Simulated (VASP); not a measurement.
# Mo3Se4 (R-3) in VASP: electric field gradients with r2SCAN

Aim: the electric field gradients of Mo3Se4 with r2SCAN.

All numbers are computed with VASP 6.6.1; they aren't measurements. Logs are shortened: lines on timing, memory, paths and dates and some standing lists are left out, and cuts for length are marked.

### Step 1. The cell of the first run

It takes space group R-3 (No. 148, trigonal). Conventional cell: a = 9.545 Å, b = 9.545 Å, c = 11.210 Å, α = 90.00°, β = 90.00°, γ = 120.00°. Mo (site symmetry 1) has 5 Se at 2.54 to 2.61 Å and 5 Mo at 2.68 to 3.26 Å within 3.4 Å. Within 3.6 Å of Se (site symmetry 1) lie 4 Mo at 2.54 to 2.61 Å and 6 Se at 3.36 to 3.59 Å. Within 3.4 Å of Se (site symmetry 3) lie 3 Mo at 2.55 Å and 3 Se at 3.36 Å.

### Step 2. Electric field gradients, r2SCAN

Input file POSCAR:

```
Mo3Se4
1.0
    4.7724994633      2.7554038498      3.7366700000
   -4.7724994633      2.7554038498      3.7366700000
    0.0000000000     -5.5108076996      3.7366700000
Mo Se
6 8
Direct
    0.2232114760      0.4139422558      0.5459835844
    0.5459835844      0.2232114760      0.4139422558
    0.4139422558      0.5459835844      0.2232114760
    0.7767885240      0.5860577442      0.4540164156
    0.4540164156      0.7767885240      0.5860577442
    0.5860577442      0.4540164156      0.7767885240
    0.3795805766      0.1271290435      0.7474943231
    0.7474943231      0.3795805766      0.1271290435
    0.1271290435      0.7474943231      0.3795805766
    0.6204194234      0.8728709565      0.2525056769
    0.2525056769      0.6204194234      0.8728709565
    0.8728709565      0.2525056769      0.6204194234
    0.2137482423      0.2137482423      0.2137482423
    0.7862517577      0.7862517577      0.7862517577
```

Input file INCAR.step1:

```
SYSTEM = Mo3Se4
ALGO = Normal
EDIFF = 1E-4
ENCUT = 520
GGA = PE
ISMEAR = -1
LASPH = .True.
LCHARG = .False.
LREAL = .False.
LUSENCCL = .False.
LWAVE = .True.
NBANDS = 79
NELM = 100
PREC = Accurate
SIGMA = 0.05
```

Input file INCAR.step2:

```
SYSTEM = Mo3Se4
ALGO = Normal
EDIFF = 1E-8
ENCUT = 520
ISIF = 2
ISMEAR = -1
ISTART = 1
LASPH = .True.
LCHARG = .False.
LEFG = .True.
LMIXTAU = .True.
LREAL = .False.
LUSENCCL = .False.
LWAVE = .False.
METAGGA = R2SCAN
NBANDS = 79
NELM = 100
PREC = Accurate
SIGMA = 0.05
```

Input file KPOINTS:

```
k-points
0
Gamma
  5 5 5
  0 0 0
```

Potentials or basis: VASP PAW PBE potentials, release 64 (Mo_sv, Se).

Launch:

```
cat potpaw_PBE.64/Mo_sv/POTCAR potpaw_PBE.64/Se/POTCAR > POTCAR
cp INCAR.step1 INCAR
mpirun -np 1 vasp_std > vasp.out
cp INCAR.step2 INCAR
mpirun -np 1 vasp_std > vasp.out
```

OUTCAR:

```text
SYSTEM = Mo3Se4
   EDIFF = 1E-8
   ENCUT = 520
   ISIF = 2
   ISMEAR = -1
   ISTART = 1
   LASPH = .True.
   LREAL = .False.
   METAGGA = R2SCAN
   NELM = 100
   PREC = Accurate

 ion  position               nearest neighbor table
   1  0.223  0.414  0.546-  11 2.54  13 2.55   7 2.59   9 2.60  12 2.61   3 2.68   2 2.68   5 2.83
                             6 2.83   4 3.26
   2  0.546  0.223  0.414-  12 2.54  13 2.55   8 2.59   7 2.60  10 2.61   3 2.68   1 2.68   4 2.83
                             6 2.83   5 3.26
   3  0.414  0.546  0.223-  10 2.54  13 2.55   9 2.59   8 2.60  11 2.61   1 2.68   2 2.68   5 2.83
                             4 2.83   6 3.26
   4  0.777  0.586  0.454-   8 2.54  14 2.55  10 2.59  12 2.60   9 2.61   6 2.68   5 2.68   2 2.83
                             3 2.83   1 3.26
   5  0.454  0.777  0.586-   9 2.54  14 2.55  11 2.59  10 2.60   7 2.61   6 2.68   4 2.68   1 2.83
                             3 2.83   2 3.26
   6  0.586  0.454  0.777-   7 2.54  14 2.55  12 2.59  11 2.60   8 2.61   4 2.68   5 2.68   2 2.83
                             1 2.83   3 3.26
   7  0.380  0.127  0.747-   6 2.54   1 2.59   2 2.60   5 2.61
   8  0.747  0.380  0.127-   4 2.54   2 2.59   3 2.60   6 2.61
   9  0.127  0.747  0.380-   5 2.54   3 2.59   1 2.60   4 2.61
  10  0.620  0.873  0.253-   3 2.54   4 2.59   5 2.60   2 2.61
  11  0.253  0.620  0.873-   1 2.54   5 2.59   6 2.60   3 2.61
  12  0.873  0.253  0.620-   2 2.54   6 2.59   4 2.60   1 2.61
  13  0.214  0.214  0.214-   3 2.55   1 2.55   2 2.55
  14  0.786  0.786  0.786-   6 2.55   4 2.55   5 2.55

  LATTYP: Found a trigonal (rhomboedric) cell.
 ALAT       =     6.6582057787
 COS(alpha) =    -0.0275603676

  Lattice vectors:

 A1 = (   4.7724994633,   2.7554038498,   3.7366700000)
 A2 = (  -4.7724994633,   2.7554038498,   3.7366700000)
 A3 = (   0.0000000000,  -5.5108076996,   3.7366700000)

Analysis of symmetry for initial positions (statically):
=====================================================================
 Subroutine PRICEL returns:
 Original cell was already a primitive cell.

 Routine SETGRP: Setting up the symmetry group for a
 trigonal (rhombohedral) supercell.

 Subroutine GETGRP returns: Found  6 space group operations
 (whereof  6 operations were pure point group operations)
 out of a pool of 12 trial point group operations.

The static configuration has the point symmetry S_6 .

Analysis of symmetry for dynamics (positions and initial velocities):
=====================================================================
 Subroutine PRICEL returns:
 Original cell was already a primitive cell.
[... 2072 lines left out ...]
     -0.63017      1.41491      4.42099         0.082606     -0.292650      0.069455
      0.91026      1.25319      6.78902        -0.212139     -0.217864     -0.069455
     -1.54043      0.16171      6.78902         0.294745     -0.074786     -0.069455
      0.63017     -1.41491      6.78902        -0.082606      0.292650     -0.069455
      1.20482     -2.72311      4.68655         0.025898      0.095885     -0.016559
      1.75587      2.40496      4.68655        -0.095988     -0.025514     -0.016559
     -2.96069      0.31815      4.68655         0.070090     -0.070371     -0.016559
     -1.20482      2.72311      6.52346        -0.025898     -0.095885      0.016559
     -1.75587     -2.40496      6.52346         0.095988      0.025514      0.016559
      2.96069     -0.31815      6.52346        -0.070090      0.070371      0.016559
      0.00000      0.00000      2.39612         0.000000      0.000000      0.151658
      0.00000      0.00000      8.81389         0.000000      0.000000     -0.151658
 -----------------------------------------------------------------------------------
    total drift:                                0.000000      0.000000     -0.000000

  FREE ENERGIE OF THE ION-ELECTRON SYSTEM (eV)
  ---------------------------------------------------
  free  energy   TOTEN  =      -279.2928279905 eV

  energy  without entropy=     -279.2060087388  energy(sigma->0) =     -279.24941836

 Electric field gradients (V/A^2)
---------------------------------------------------------------------
 ion       V_xx      V_yy      V_zz      V_xy      V_xz      V_yz
---------------------------------------------------------------------
   1      11.971    -3.166    -8.804   -27.758     0.989     3.723
   2     -23.421    32.226    -8.804     7.325    -3.719    -1.005
   3      24.657   -15.853    -8.804    20.434     2.730    -2.718
   4      11.971    -3.166    -8.804   -27.758     0.989     3.723
   5     -23.421    32.226    -8.804     7.325    -3.719    -1.005
   6      24.657   -15.853    -8.804    20.434     2.730    -2.718
   7      25.254    48.330   -73.584   -33.162   -38.448     0.279
   8      13.842    59.742   -73.584    26.573    18.982   -33.436
   9      71.280     2.304   -73.584     6.589    19.466    33.157
  10      25.254    48.330   -73.584   -33.162   -38.448     0.279
  11      13.842    59.742   -73.584    26.573    18.982   -33.436
  12      71.280     2.304   -73.584     6.589    19.466    33.157
  13      18.495    18.495   -36.990    -0.000    -0.000     0.000
  14      18.495    18.495   -36.990     0.000    -0.000     0.000
---------------------------------------------------------------------

 Electric field gradients after diagonalization (V/A^2)
 (convention: |V_zz| > |V_xx| > |V_yy|)
----------------------------------------------------------------------
 ion       V_xx      V_yy      V_zz     asymmetry (V_yy - V_xx)/ V_zz
----------------------------------------------------------------------
   1     -25.146    -8.079    33.226       0.514
   2     -25.146    -8.079    33.226       0.514
   3     -25.146    -8.079    33.226       0.514
   4     -25.146    -8.079    33.226       0.514
   5     -25.146    -8.079    33.226       0.514
   6     -25.146    -8.079    33.226       0.514
   7      75.625    12.014   -87.639       0.726
   8      75.625    12.014   -87.639       0.726
   9      75.625    12.014   -87.639       0.726
  10      75.625    12.014   -87.639       0.726
  11      75.625    12.014   -87.639       0.726
  12      75.625    12.014   -87.639       0.726
  13      18.495    18.495   -36.990       0.000
  14      18.495    18.495   -36.990       0.000
----------------------------------------------------------------------

           NMR quadrupolar parameters

 Cq : quadrupolar parameter    Cq=e*Q*V_zz/h
 eta: asymmetry parameters     (V_yy - V_xx)/ V_zz
 Q  : nuclear electric quadrupole moment in mb (millibarn)
----------------------------------------------------------------------
 ion       Cq(MHz)       eta       Q (mb)
----------------------------------------------------------------------
   1       0.080       0.514       1.000
   2       0.080       0.514       1.000
   3       0.080       0.514       1.000
   4       0.080       0.514       1.000
   5       0.080       0.514       1.000
   6       0.080       0.514       1.000
   7      -0.212       0.726       1.000
   8      -0.212       0.726       1.000
   9      -0.212       0.726       1.000
  10      -0.212       0.726       1.000
  11      -0.212       0.726       1.000
  12      -0.212       0.726       1.000
  13      -0.089       0.000       1.000
  14      -0.089       0.000       1.000
----------------------------------------------------------------------
```

OSZICAR.step1:

```text
N       E                     dE             d eps       ncg     rms          rms(c)
DAV:   1     0.132007634569E+04    0.13201E+04   -0.74721E+04  4042   0.158E+03
DAV:   2    -0.212360545193E+02   -0.13413E+04   -0.13080E+04  4251   0.422E+02
DAV:   3    -0.103109472471E+03   -0.81873E+02   -0.79621E+02  4608   0.884E+01
DAV:   4    -0.105700932955E+03   -0.25915E+01   -0.25649E+01  4412   0.141E+01
DAV:   5    -0.105781767462E+03   -0.80835E-01   -0.80653E-01  4956   0.223E+00    0.401E+01
DAV:   6    -0.101605811660E+03    0.41760E+01   -0.16312E+01  4117   0.159E+01    0.121E+01
DAV:   7    -0.101061403241E+03    0.54441E+00   -0.29197E+00  4209   0.584E+00    0.559E+00
DAV:   8    -0.100964154662E+03    0.97249E-01   -0.60223E-01  4276   0.317E+00    0.207E+00
DAV:   9    -0.100965551848E+03   -0.13972E-02   -0.97551E-02  4751   0.944E-01    0.866E-01
DAV:  10    -0.100963785781E+03    0.17661E-02   -0.28410E-02  4420   0.673E-01    0.196E-01
DAV:  11    -0.100963941523E+03   -0.15574E-03   -0.30153E-03  4455   0.229E-01    0.476E-02
DAV:  12    -0.100964023229E+03   -0.81705E-04   -0.49263E-04  3676   0.730E-02
   1 F= -.10096402E+03 E0= -.10091720E+03  d E =-.936507E-01
```

Wall time 3.2 min (1 × NVIDIA H100 80GB with 1 thread of AMD EPYC 7R13 (Zen 3), shared host); peak memory 1.6 GiB.

What came out:

- Free energy: -279.2928 eV
- Pressure: 0.8 GPa
- Largest force: 0.312 eV/Å
- Band gap on the k mesh: zero (bands 66 and 67 overlap by 0.11 eV)
- Largest electric field gradient by atom: Mo +33.2; Se -87.6, -37.0 (each value once) V/Å²

Forces in eV/Å, atoms in the order of the input:
```
Mo   0.212  0.218  0.069
Mo  -0.295  0.075  0.069
Mo   0.083 -0.293  0.069
Mo  -0.212 -0.218 -0.069
Mo   0.295 -0.075 -0.069
Mo  -0.083  0.293 -0.069
Se   0.026  0.096 -0.017
Se  -0.096 -0.026 -0.017
Se   0.070 -0.070 -0.017
Se  -0.026 -0.096  0.017
Se   0.096  0.026  0.017
Se  -0.070  0.070  0.017
Se   0.000  0.000  0.152
Se   0.000  0.000 -0.152
```

Electric field gradients, principal values (V/Å²):
```tsv
atom	least	middle	greatest (by size)
1 Mo	-8.079	-25.146	33.226
2 Mo	-8.079	-25.146	33.226
3 Mo	-8.079	-25.146	33.226
4 Mo	-8.079	-25.146	33.226
5 Mo	-8.079	-25.146	33.226
6 Mo	-8.079	-25.146	33.226
7 Se	12.014	75.625	-87.639
8 Se	12.014	75.625	-87.639
9 Se	12.014	75.625	-87.639
10 Se	12.014	75.625	-87.639
11 Se	12.014	75.625	-87.639
12 Se	12.014	75.625	-87.639
13 Se	18.495	18.495	-36.990
14 Se	18.495	18.495	-36.990
```

Caveat: without QUAD_EFG the Cq values of the log hold for a quadrupole moment of 1 mb, not for the nuclei; the PAW data sets were made with another functional, which shifts forces and pressure a little.
